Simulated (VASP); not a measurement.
Set up this calculation in VASP 6.6.1, as the native input.

| Item | Value |
| --- | --- |
| Task | single point |
| Functional | PBE |
| Potentials or basis | VASP PAW PBE potentials, release 64 (Ge_d) |
| Cutoff | 520 eV |
| k mesh | 6 × 6 × 6 |
| Occupations | gaussian, width 0.1 eV |
| Spin | no spin polarisation |
| Dipole correction | no |
| Further INCAR settings | ALGO = Fast; EDIFF = 1e-06; NBANDS = 51 |

The structure of Ge lies in POSCAR:

```
Ge
1.0
   -3.6803491570      3.6803491570      2.3550797822
    3.6803491570     -3.6803491570      2.3550797822
    3.6803491570      3.6803491570     -2.3550797822
Ge
6
Direct
    0.0000000000      0.0000000000      0.0000000000
    0.7500000000      0.2500000000      0.5000000000
    0.3750000000      0.6250000000      0.7500000000
    0.3750000000      0.1250000000      0.7500000000
    0.3750000000      0.6250000000      0.2500000000
    0.8750000000      0.6250000000      0.2500000000
```

The cell was generated, and may not be a known phase.

The input as run:

INCAR

```
  ALGO = Fast
  EDIFF = 1E-6
  ENCUT = 520
  GGA = PE
  ISIF = 2
  ISMEAR = 0
  LASPH = T
  LCHARG = F
  LREAL = F
  LWAVE = F
  NBANDS = 51
  NELM = 80
  PREC = Accurate
  SIGMA = 0.1
```

KPOINTS

```
k-points
0
Gamma
  6 6 6
```

Potentials or basis: VASP PAW PBE potentials, release 64 (Ge_d).

Launch:

```sh
$ cat potpaw_PBE.64/Ge_d/POTCAR > POTCAR
$ mpirun -np 1 vasp_std > vasp.out
```

Results of the run:

| Quantity | Value |
| --- | --- |
| Pressure | 0.1 GPa |
| Band gap on the k mesh | zero (bands 42 and 43 overlap by 2.47 eV) |

Wall time 4 min on 1 thread of Oxide Virtual Turin-like Processor, on a shared host, peak memory 0.27 GiB.
